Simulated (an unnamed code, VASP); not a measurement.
# InP: VASP beside the unnamed code

Contents of INCAR:

```
SYSTEM = InP
PREC = Accurate ; ENCUT = 520
EDIFF = 1E-6 ; ISMEAR = 0
SIGMA = 0.05 ; LREAL = .FALSE.
LASPH = .TRUE. ; NELM = 60
ALGO = Normal ; ISIF = 2
LWAVE = .FALSE. ; LCHARG = .FALSE.
NBANDS = 16
```

The input KPOINTS:

```
regular mesh
0
G
  12 12 12
  0 0 0
```

File POSCAR:

```
InP
1.0
    0.0000000000      2.7472827173      2.9192250742
    2.9192250742      0.0000000000      2.9192250742
    2.9192250742      2.7472827173      0.0000000000
In P
1 1
Direct
    0.0000000000      0.0000000000      0.0000000000
    0.7500000000      0.7500000000      0.7500000000
```

Input for the unnamed code:

```yaml
crystal:
  lattice:
    - [0.0, 2.7472827173, 2.9192250742]
    - [2.9192250742, 0.0, 2.9192250742]
    - [2.9192250742, 2.7472827173, 0.0]
  atoms:
    - { symbol: In, position: [0.0, 0.0, 0.0] }
    - { symbol: P, position: [0.75, 0.75, 0.75] }
basis:
  ecutwfc: 420
kpoints:
  mp_grid: { grid: [12, 12, 12] }
hamiltonian:
  xc: lda
  pseudopotentials: { kind: paw, paw: { folder: soft_1 } }
scf:
  occupations: { method: gaussian, width: 0.05 }
output:
  forces: true
  stress: true
  eigenvalues: true
```

Alike in both runs: task single point; functional LDA; k mesh 12 × 12 × 12; occupations gaussian, width 0.05 eV; no spin polarisation.

|  | VASP | unnamed code |
| --- | --- | --- |
| version | VASP 6.6.1 | unnamed code |
| potentials or method | VASP PAW LDA potentials, release 64 (In_d, P), cutoff 520 eV | scalar-relativistic, plane waves, PAW |
| valence electrons in the cell | 18 | 18 |

The unnamed code gave:

* gap on the k mesh at the Fermi level (eV): 0.67
* least direct gap on the mesh (eV): 0.67
* pressure (GPa): 4.3
* traceless stress, the component that is largest in VASP (GPa): 1.45

What did VASP give for the same quantities?

gap on the k mesh at the Fermi level (eV): 0.71; least direct gap on the mesh (eV): 0.71; pressure (GPa): 4.3; traceless stress, the component that is largest in VASP (GPa): 1.44.

LDA's correlation is that of Perdew and Zunger in VASP and of Perdew and Wang (1992) in the unnamed code.

Run times:

- unnamed code: 5.3 s of wall time on 1 thread of an Intel Xeon 6975P-C (Granite Rapids), started by `dft run input.yaml --threads 1 --pin off --max-ram 2048MiB --backend cpu --events-out ev --progress --plain --runs-dir out`.

Each time is that of a single run on a shared host, so it is rough. A time includes anything else that the run computed. The unnamed code was a development build.
